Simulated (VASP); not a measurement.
Wanted: the native input for a VASP 6.6.1 run.

* Task: single point
* Functional: PBE
* Potentials or basis: VASP PAW PBE potentials, release 64 (Ge_d, S)
* Cutoff: 500 eV
* k mesh: 4 × 4 × 4
* Occupations: gaussian, width 0.2 eV
* Spin: no spin polarisation
* Dipole correction: no
* Further INCAR settings: ALGO = Normal; EDIFF = 1e-06; NBANDS = 39

The structure of Ge4S lies in POSCAR:

```
Ge4S
1.0
   -3.0384272305      3.0384272305      3.0384272305
    3.0384272305     -3.0384272305      3.0384272305
    3.0384272305      3.0384272305     -3.0384272305
Ge S
4 1
Direct
    0.4792246721      0.4792246721      0.4792246721
    0.0000000000      0.0000000000      0.5207753279
    0.0000000000      0.5207753279      0.0000000000
    0.5207753279      0.0000000000      0.0000000000
    0.0000000000      0.0000000000      0.0000000000
```

The cell was generated, and may not be a known phase.

These files were run (other wordings do the same):

INCAR

```
ALGO = Normal
EDIFF = 1E-6
ENCUT = 500
GGA = PE
GGA_COMPAT = F
ISIF = 2
ISMEAR = 0
LASPH = T
LCHARG = F
LREAL = F
LWAVE = F
NBANDS = 39
NELM = 120
PREC = Accurate
SIGMA = 0.2
```

KPOINTS

```
k-points
0
Gamma
  4 4 4
```

Potentials or basis: VASP PAW PBE potentials, release 64 (Ge_d, S).

Command:

```console
$ cat potpaw_PBE.64/Ge_d/POTCAR potpaw_PBE.64/S/POTCAR > POTCAR
$ mpirun -np 1 vasp_std > vasp.out
```

It gave:

```
Pressure               : -0.1 GPa
Largest force          : 0.113 eV/Å
Band gap on the k mesh : zero (bands 31 and 32 overlap by 1.62 eV)
```

Caveat: the k points lie up to 0.37 Å⁻¹ apart, too coarse for converged energies and pressures of a metal.

It took 74 s on 1 thread of Intel Xeon 8481C, with other jobs on the host, peak memory 0.23 GiB.
